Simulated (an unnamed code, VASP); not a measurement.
Ru: VASP beside the unnamed code

```xyz
2
Lattice="2.5661 0.0000 0.0000 -1.2831 2.2223 0.0000 0.0000 0.0000 4.0394" Properties=species:S:1:pos:R:3 pbc="T T T"
Ru    0.0000    1.4816    1.0098
Ru    1.2831    0.7408    3.0295
```

Alike in both runs: task single point; functional LDA; k mesh 22 × 22 × 12; occupations fermi-dirac, width 0.05 eV; collinear spin.

|  | VASP | unnamed code |
| --- | --- | --- |
| version | VASP 6.6.1 | unnamed code |
| potentials or method | VASP PAW LDA potentials, release 64 (Ru_pv), cutoff 520 eV | plane waves (420 eV) with PAW, scalar-relativistic |
| valence electrons in the cell | 28 | 32 |

```csv
,VASP,unnamed code,unnamed code less VASP
net moment per atom (μB),0.00,0.00,0.000
```

LDA's correlation is that of Perdew and Zunger in VASP and of Perdew and Wang (1992) in the unnamed code. VASP's potentials hold 28 valence electrons a cell and the unnamed code's 32, so a difference there can come from the potentials and not from the codes. The unnamed code's warnings: seeded moment not kept.
